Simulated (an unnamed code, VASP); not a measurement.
# HfO2 in VASP and in the unnamed code

```xyz
3
Lattice="0.0000 2.5575 2.5575 2.5575 0.0000 2.5575 2.5575 2.5575 0.0000" Properties=species:S:1:pos:R:3 pbc="T T T"
Hf    0.0000    0.0000    0.0000
O     3.8363    3.8363    3.8363
O     1.2788    1.2788    1.2788
```

Alike in both runs: task single point; functional PBE-based screened hybrid with a share of 0.25 of exact exchange and HFSCREEN = 0.6; k mesh 5 × 5 × 5; occupations fermi-dirac, width 0.05 eV; no spin polarisation.

```csv
,VASP,unnamed code
version,VASP 6.6.1,unnamed code
potentials or method,"VASP PAW PBE potentials, release 64 (Hf_pv, O)",unnamed-code PAW
plane-wave cutoff (eV),520,420
valence electrons in the cell,22,38
```

The unnamed code gave:

| Quantity | Value |
| --- | --- |
| gap on the k mesh at the Fermi level (eV) | 4.85 |
| least direct gap on the mesh (eV) | 5.11 |
| pressure (GPa) | -7.4 |

What did VASP give for the same quantities?

gap on the k mesh at the Fermi level (eV): 4.77; least direct gap on the mesh (eV): 5.06; pressure (GPa): -11.6.

VASP's potentials were made for PBE, not for PBE-based screened hybrid. With one functional, cell and mesh, what is left measures potentials, basis and numerics. VASP's potentials hold 22 valence electrons a cell and the unnamed code's 38, so a difference there can come from the potentials and not from the codes.

The k mesh is coarse, so the values compare programs but aren't converged. Spin-orbit coupling is off throughout. Noted on the unnamed code's run: odd divisions of the mesh miss points on the zone boundary, where band edges often lie, so the gap on the mesh can be too wide.

Time and hardware:

- unnamed code: 13 s of wall time on 2 threads of an Intel Xeon 6975P-C (Granite Rapids), started by `dft run input.yaml --threads 2 --pin off --max-ram 5632MiB --backend cpu --events-out ev --progress --plain --runs-dir out`.

Each run was timed once on a host shared with other jobs, which can slow it. A time includes anything else that the run computed. The unnamed code was a development build. These times show the scale of the cost.
